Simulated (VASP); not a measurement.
# Be2WN3 (Cmmm) in VASP: notebook

Runs on Be2WN3. Level: PBE. Tasks: single point.

Everything below comes from runs of VASP 6.6.1. Logs are shortened: lines on timing, memory, paths and dates and some standing lists are left out, and cuts for length are marked.

### 1 The cell of the first run

It takes space group Cmmm (No. 65, orthorhombic). Conventional cell: a = 4.259 Å, b = 8.449 Å, c = 2.907 Å, α = 90.00°, β = 90.00°, γ = 90.00°. Be (site symmetry m2m) has 5 N at 1.63 to 2.14 Å within 2.2 Å. W (site symmetry mmm) has 6 N at 2.03 to 2.13 Å within 2.7 Å. Within 2.5 Å of N (site symmetry mmm) lie 4 Be at 1.88 Å and 2 W at 2.13 Å. N (site symmetry m2m) has 3 Be at 1.63 to 2.14 Å and 2 W at 2.03 Å within 2.2 Å.

The cell was built from a structure type or drawn by symmetry, and may not be a known phase.

### 2 Single point, PBE

The input, INCAR:

```
PREC     = Accurate       # precision mode
ENCUT    = 600            # plane-wave cutoff, eV
EDIFF    = 1E-6           # SCF threshold, eV
ISMEAR   = 0              # smearing method
SIGMA    = 0.15           # smearing width, eV
LREAL    = False          # projectors in reciprocal space
LASPH    = True           # aspherical terms in the spheres
NELM     = 120            # most SCF steps
ALGO     = Normal         # electronic algorithm
ISIF     = 2              # what is computed and relaxed
LWAVE    = False          # write WAVECAR
LCHARG   = False          # write CHGCAR
GGA      = PE             # functional
NBANDS   = 26             # bands
GGA_COMPAT= False
```

The input, KPOINTS:

```
regular mesh
0
Gamma
  3 3 4
```

The input, POSCAR:

```
Be2WN3
1.0
    2.1297015993     -4.2247007925      0.0000000000
    2.1297015993      4.2247007925      0.0000000000
    0.0000000000      0.0000000000      2.9069361986
Be W N
2 1 3
Direct
    0.6402347553      0.3597652447      0.5000000000
    0.3597652447      0.6402347553      0.5000000000
    0.0000000000      0.0000000000      0.0000000000
    0.5000000000      0.5000000000      0.0000000000
    0.8329869778      0.1670130222      0.5000000000
    0.1670130222      0.8329869778      0.5000000000
```

Potentials or basis: VASP PAW PBE potentials, release 64 (Be, W_sv, N).

Command:

```sh
$ cat potpaw_PBE.64/Be/POTCAR potpaw_PBE.64/W_sv/POTCAR potpaw_PBE.64/N/POTCAR > POTCAR
$ mpirun -np 1 vasp_std > vasp.out
```

OUTCAR:

```text
PREC = Accurate
   ENCUT = 600
   EDIFF = 1E-6
   ISMEAR = 0
   LREAL = False
   LASPH = True
   NELM = 120
   ISIF = 2
   GGA = PE

 ion  position               nearest neighbor table
   1  0.640  0.360  0.500-   5 1.63   4 1.88   4 1.88   2 2.37   3 2.84   3 2.84   3 2.84   3 2.84

   2  0.360  0.640  0.500-   6 1.63   4 1.88   4 1.88   1 2.37   3 2.84   3 2.84   3 2.84   3 2.84

   3  0.000  0.000  0.000-   5 2.03   6 2.03   5 2.03   6 2.03   4 2.13   4 2.13   2 2.84   2 2.84
                             1 2.84   1 2.84   1 2.84   2 2.84   2 2.84   1 2.84
   4  0.500  0.500  0.000-   1 1.88   2 1.88   1 1.88   2 1.88   3 2.13   3 2.13
   5  0.833  0.167  0.500-   1 1.63   3 2.03   3 2.03
   6  0.167  0.833  0.500-   2 1.63   3 2.03   3 2.03

  LATTYP: Found a base centered orthorhombic cell.
 ALAT       =     4.2594031986
 B/A-ratio  =     1.9837055078
 C/A-ratio  =     0.6824750001

  Lattice vectors:

 A1 = (   2.1297015993,  -4.2247007925,   0.0000000000)
 A2 = (   2.1297015993,   4.2247007925,   0.0000000000)
 A3 = (   0.0000000000,   0.0000000000,   2.9069361986)

Analysis of symmetry for initial positions (statically):
=====================================================================
 Subroutine PRICEL returns:
 Original cell was already a primitive cell.

 Routine SETGRP: Setting up the symmetry group for a
 base centered orthorhombic supercell.

 Subroutine GETGRP returns: Found  8 space group operations
 (whereof  8 operations were pure point group operations)
 out of a pool of  8 trial point group operations.

The static configuration has the point symmetry D_2h.

Analysis of symmetry for dynamics (positions and initial velocities):
=====================================================================
 Subroutine PRICEL returns:
 Original cell was already a primitive cell.

 Routine SETGRP: Setting up the symmetry group for a
 base centered orthorhombic supercell.

 Subroutine GETGRP returns: Found  8 space group operations
 (whereof  8 operations were pure point group operations)
 out of a pool of  8 trial point group operations.

The dynamic configuration has the point symmetry D_2h.

 Subroutine INISYM returns: Found  8 space group operations
 (whereof  8 operations are pure point group operations),
 and found     1 'primitive' translations

----------------------------------------------------------------------------------------

                                     Primitive cell

  volume of cell :      52.3095

  direct lattice vectors                    reciprocal lattice vectors
     2.129701599 -4.224700793  0.000000000     0.234774675 -0.118351577  0.000000000
     2.129701599  4.224700793  0.000000000     0.234774675  0.118351577  0.000000000
     0.000000000  0.000000000  2.906936199     0.000000000  0.000000000  0.344004798

  length of vectors
     4.731144226  4.731144226  2.906936199     0.262918701  0.262918701  0.344004798

  position of ions in fractional coordinates (direct lattice)
     0.640234755  0.359765245  0.500000000
     0.359765245  0.640234755  0.500000000
     0.000000000  0.000000000  0.000000000
     0.500000000  0.500000000  0.000000000
     0.832986978  0.167013022  0.500000000
     0.167013022  0.832986978  0.500000000

  ion indices of the primitive-cell ions
   primitive index   ion index
                 1           1
                 2           2
                 3           3
                 4           4
                 5           5
                 6           6

----------------------------------------------------------------------------------------

 KPOINTS: regular mesh

Automatic generation of k-mesh.
 Grid dimensions read from file:
 generate k-points for:    3    3    4

 Generating k-lattice:

  Cartesian coordinates                     Fractional coordinates (reciprocal lattice)
     0.078258225 -0.039450526  0.000000000     0.333333333  0.000000000  0.000000000
     0.078258225  0.039450526  0.000000000     0.000000000  0.333333333  0.000000000
     0.000000000  0.000000000  0.086001200     0.000000000  0.000000000  0.250000000

  Length of vectors
     0.087639567  0.087639567  0.086001200

  Shift w.r.t. Gamma in fractional coordinates (k-lattice)
     0.000000000  0.000000000  0.000000000

 Subroutine IBZKPT returns following result:
 ===========================================

 Found     12 irreducible k-points:

 Following reciprocal coordinates:
            Coordinates               Weight
  0.000000  0.000000  0.000000      1.000000
  0.333333  0.000000  0.000000      4.000000
  0.333333  0.333333  0.000000      2.000000
 -0.333333  0.333333  0.000000      2.000000
  0.000000  0.000000  0.250000      2.000000
  0.333333  0.000000  0.250000      8.000000
  0.333333  0.333333  0.250000      4.000000
 -0.333333  0.333333  0.250000      4.000000
  0.000000  0.000000  0.500000      1.000000
  0.333333  0.000000  0.500000      4.000000
  0.333333  0.333333  0.500000      2.000000
 -0.333333  0.333333  0.500000      2.000000
   k-points           NKPTS =     12   k-points in BZ     NKDIM =     12   number of bands    NBANDS=     26
   number of dos      NEDOS =    301   number of ions     NIONS =      6
   total plane-waves  NPLWV =  38400
   dimension x,y,z NGX =    40 NGY =   40 NGZ =   24
   dimension x,y,z NGXF=    80 NGYF=   80 NGZF=   48
   ions per type =               2   1   3
   NGX,Y,Z   is equivalent  to a cutoff of  14.06, 14.06, 13.73 a.u.
   NGXF,Y,Z  is equivalent  to a cutoff of  28.11, 28.11, 27.45 a.u.
 SYSTEM =  unknown system
   PREC   = accura    normal or accurate (medium, high low for compatibility)
   ISTART =      0    job   : 0-new  1-cont  2-samecut
   ICHARG =      2    charge: 1-file 2-atom 10-const
   ISPIN  =      1    spin polarized calculation?
   LNONCOLLINEAR =      F non collinear calculations
   LSORBIT =      F    spin-orbit coupling
   LASPH  =      T    aspherical Exc in radial PAW
   ENCUT  =  600.0 eV  44.10 Ry    6.64 a.u.   9.45  9.45  5.81*2*pi/ulx,y,z
   NELM   =    120;   NELMIN=  2; NELMDL= -5     # of ELM steps
   EDIFF  = 0.1E-05   stopping-criterion for ELM
   LREAL  =      F    real-space projection
   EDIFFG = 0.1E-04   stopping-criterion for IOM
   NSW    =      0    number of steps for IOM
   IBRION =     -1    ionic relax: 0-MD 1-quasi-New 2-CG
   NFREE  =      0    steps in history (QN), initial steepest desc. (CG)
   ISIF   =      2    stress and relaxation
   ISYM   =      2    0-nonsym 1-usesym 2-fastsym
   POTIM  = 0.5000    time-step for ionic-motion
   TEBEG  =    0.0;   TEEND  =   0.0 temperature during run
   PSTRESS=    0.0 pullay stress
   NELECT =      33.0000    total number of electrons
   NUPDOWN=      -1.0000    fix difference up-down
   EMIN   =  10.00;   EMAX   =-10.00  energy-range for DOS
   EFERMI =   0.00;   METHOD = LEGACY
   ISMEAR =     0;   SIGMA  =   0.15  broadening in eV -4-tet -1-fermi 0-gaus
   EFERMI_NEDOS =   21; number of points for ismear=-14 and -15
   IALGO  =     38    algorithm
   IMIX   =      4    mixing-type and parameters
     AMIX     =   0.40;   BMIX     =  1.00
     AMIX_MAG =   1.60;   BMIX_MAG =  1.00
  volume/ion in A,a.u.               =       8.72        58.83
  Fermi-wavevector in a.u.,A,eV,Ry     =   1.404061  2.653291 26.822365  1.971388
  Thomas-Fermi vector in A             =   2.526661
   LORBIT       =      0    0 simple, 1 ext, 2 COOP (PROOUT), +10 PAW based schemes
   GGA     = PE    functional components
   LHFCALC =     F    Hartree Fock is set to
   AEXX    =    0.0000 exact exchange contribution
   IVDW    =     0    specifies the selected vdW correction
   LEPSILON=     F    determine dielectric tensor
   LRPA    =     F    only Hartree local field effects (RPA)
 non-spin polarized calculation
 Gauss-broadening in eV      SIGMA  =   0.15
  energy-cutoff  :      600.00
  volume of cell :       52.31
 maximum number of plane-waves:      1756
 NGX is ok and might be reduce to    40
   NGX = 19   NGY = 19   NGZ = 11

 number of electron      32.9999997 magnetization

 Free energy of the ion-electron system (eV)
  ---------------------------------------------------
  ext. energy  EPLUGINS =         0.00000000
  ---------------------------------------------------
  free energy    TOTEN  =       -48.38290572 eV

  energy without entropy =      -48.37213501  energy(sigma->0) =      -48.37752036

 E-fermi :   8.4947     XC(G=0): -12.0076

 val. band max:        8.4755828434   @ k =   0.0000   0.0000   0.0000
 cond. band min:       8.6177817300   @ k =   0.0000   0.0000   0.2500
 fundamental gap:      0.1421988866
 Fermi energy:         8.4946847278

 k-point     1 :       0.0000    0.0000    0.0000
  band No.  band energies     occupation
      1     -67.0073      2.00000
      2     -31.4121      2.00000
      3     -31.0968      2.00000
      4     -31.0507      2.00000
      5      -9.4105      2.00000
      6      -7.4703      2.00000
[... 18 lines left out ...]
     25      18.0908      0.00000
     26      18.1565      0.00000

 k-point     2 :       0.3333    0.0000    0.0000
  band No.  band energies     occupation
      1     -67.0072      2.00000
      2     -31.4252      2.00000
      3     -31.0974      2.00000
      4     -31.0500      2.00000
      5      -8.5940      2.00000
      6      -7.4433      2.00000
[... 18 lines left out ...]
     25      16.6829      0.00000
     26      16.9424      0.00000

 k-point     3 :       0.3333    0.3333    0.0000
  band No.  band energies     occupation
      1     -67.0072      2.00000
      2     -31.4254      2.00000
      3     -31.0987      2.00000
      4     -31.0499      2.00000
      5      -8.1361      2.00000
      6      -7.4033      2.00000
[... 18 lines left out ...]
     25      17.1206      0.00000
     26      17.7690      0.00000

 k-point     4 :      -0.3333    0.3333    0.0000
  band No.  band energies     occupation
      1     -67.0073      2.00000
      2     -31.4125      2.00000
      3     -31.0995      2.00000
      4     -31.0506      2.00000
      5      -9.0112      2.00000
      6      -7.3682      2.00000
[... 18 lines left out ...]
     25      17.1229      0.00000
     26      17.4530      0.00000

 k-point     5 :       0.0000    0.0000    0.2500
  band No.  band energies     occupation
      1     -66.9921      2.00000
      2     -31.3831      2.00000
      3     -31.3648      2.00000
      4     -31.0450      2.00000
      5      -8.6540      2.00000
      6      -7.0283      2.00000
[... 18 lines left out ...]
     25      17.2604      0.00000
     26      19.0567      0.00000

 k-point     6 :       0.3333    0.0000    0.2500
  band No.  band energies     occupation
      1     -66.9920      2.00000
      2     -31.3955      2.00000
      3     -31.3638      2.00000
      4     -31.0454      2.00000
      5      -7.8918      2.00000
      6      -6.9079      2.00000
[... 18 lines left out ...]
     25      16.5413      0.00000
     26      17.6916      0.00000

 k-point     7 :       0.3333    0.3333    0.2500
  band No.  band energies     occupation
      1     -66.9920      2.00000
      2     -31.3956      2.00000
      3     -31.3636      2.00000
      4     -31.0465      2.00000
      5      -7.6017      2.00000
      6      -7.0163      2.00000
[... 18 lines left out ...]
     25      16.8097      0.00000
     26      17.1720      0.00000

 k-point     8 :      -0.3333    0.3333    0.2500
  band No.  band energies     occupation
      1     -66.9920      2.00000
      2     -31.3834      2.00000
      3     -31.3644      2.00000
      4     -31.0472      2.00000
      5      -8.3811      2.00000
      6      -7.2558      2.00000
[... 18 lines left out ...]
     25      17.6892      0.00000
     26      18.3301      0.00000

 k-point     9 :       0.0000    0.0000    0.5000
  band No.  band energies     occupation
      1     -66.9768      2.00000
      2     -31.6641      2.00000
      3     -31.3540      2.00000
      4     -30.9926      2.00000
      5      -7.6475      2.00000
      6      -6.6855      2.00000
[... 18 lines left out ...]
     25      17.4199      0.00000
     26      18.2337      0.00000

 k-point    10 :       0.3333    0.0000    0.5000
  band No.  band energies     occupation
      1     -66.9767      2.00000
      2     -31.6629      2.00000
      3     -31.3655      2.00000
      4     -30.9926      2.00000
      5      -7.0077      2.00000
      6      -6.9811      2.00000
[... 18 lines left out ...]
     25      17.2038      0.00000
     26      18.2222      0.00000

 k-point    11 :       0.3333    0.3333    0.5000
  band No.  band energies     occupation
      1     -66.9767      2.00000
      2     -31.6626      2.00000
      3     -31.3657      2.00000
      4     -30.9935      2.00000
      5      -7.3440      2.00000
      6      -6.9805      2.00000
[... 18 lines left out ...]
     25      17.0210      0.00000
     26      17.0812      0.00000

 k-point    12 :      -0.3333    0.3333    0.5000
  band No.  band energies     occupation
      1     -66.9768      2.00000
      2     -31.6635      2.00000
      3     -31.3542      2.00000
      4     -30.9943      2.00000
      5      -7.6033      2.00000
      6      -7.4905      2.00000
[... 18 lines left out ...]
     25      17.0462      0.00000
     26      17.8516      0.00000

------------------------ aborting loop because EDIFF is reached ----------------------------------------

  FORCE on cell =-STRESS in cart. coord.  units (eV):
  Direction    XX          YY          ZZ          XY          YZ          ZX
  --------------------------------------------------------------------------------------
  -------------------------------------------------------------------------------------
  Total        0.2687483      0.0719047      0.2908255      0.0000000      0.0000000      0.0000000
  in kB        8.2314465      2.2023581      8.9076427      0.0000000      0.0000000      0.0000000
  external PRESSURE =       6.4471491 kB  Pullay stress =       0.0000000 kB

 VOLUME and BASIS-vectors are now :
 -----------------------------------------------------------------------------
  energy-cutoff  :      600.00
  volume of cell :       52.31
      direct lattice vectors                 reciprocal lattice vectors
     2.129701599 -4.224700793  0.000000000     0.234774675 -0.118351577  0.000000000
     2.129701599  4.224700793  0.000000000     0.234774675  0.118351577  0.000000000
     0.000000000  0.000000000  2.906936199     0.000000000  0.000000000  0.344004798

 POSITION                                       TOTAL-FORCE (eV/Angst)
 -----------------------------------------------------------------------------------
      2.12970     -1.18490      1.45347         0.000000     -0.026384     -0.000000
      2.12970      1.18490      1.45347         0.000000      0.026384      0.000000
      0.00000      0.00000      0.00000         0.000000     -0.000000     -0.000000
      2.12970      0.00000      0.00000         0.000000     -0.000000     -0.000000
      2.12970     -2.81354      1.45347         0.000000      0.076090     -0.000000
      2.12970      2.81354      1.45347         0.000000     -0.076090     -0.000000
 -----------------------------------------------------------------------------------
    total drift:                               -0.000000     -0.000000     -0.000000

  FREE ENERGIE OF THE ION-ELECTRON SYSTEM (eV)
  ---------------------------------------------------
  free  energy   TOTEN  =       -48.3829057174 eV

  energy  without entropy=      -48.3721350054  energy(sigma->0) =      -48.37752036
```

Run time: 37 s. Hardware: 1 thread of Intel Xeon 8259CL, shared host; peak memory 0.2 GiB.

What came out:

- Free energy: -48.3829 eV
- Pressure: 0.6 GPa
- Largest force: 0.076 eV/Å
- Band gap on the k mesh: zero (an odd number of electrons rules out a gap without spin polarisation)

Forces on the atoms (eV/Å):
```
Be   0.000 -0.026  0.000
Be   0.000  0.026  0.000
W    0.000  0.000  0.000
N    0.000  0.000  0.000
N    0.000  0.076  0.000
N    0.000 -0.076  0.000
```

Stress tensor (GPa, compression positive):
```
0.82 0.00 0.00
0.00 0.22 0.00
0.00 0.00 0.89
```

Levels at points of the mesh, in eV from the Fermi level:
```csv
k point,band 13,band 14,band 15,band 16,band 17,band 18,band 19,band 20,band 21,band 22
"(0.00, 0.00, 0.00)",-4.15,-2.50,-1.53,-1.10,-0.65,-0.02,1.31,2.73,4.19,6.25
"(0.00, 0.00, 0.50)",-4.86,-4.46,-3.63,-2.75,-1.54,2.32,2.34,3.55,5.80,5.98
```

Caveat: the k points lie up to 0.55 Å⁻¹ apart, too coarse for converged energies and pressures of a metal; spin-orbit coupling is left out, which moves the levels of the heavy elements.

(Continued in part 2 of 2.)
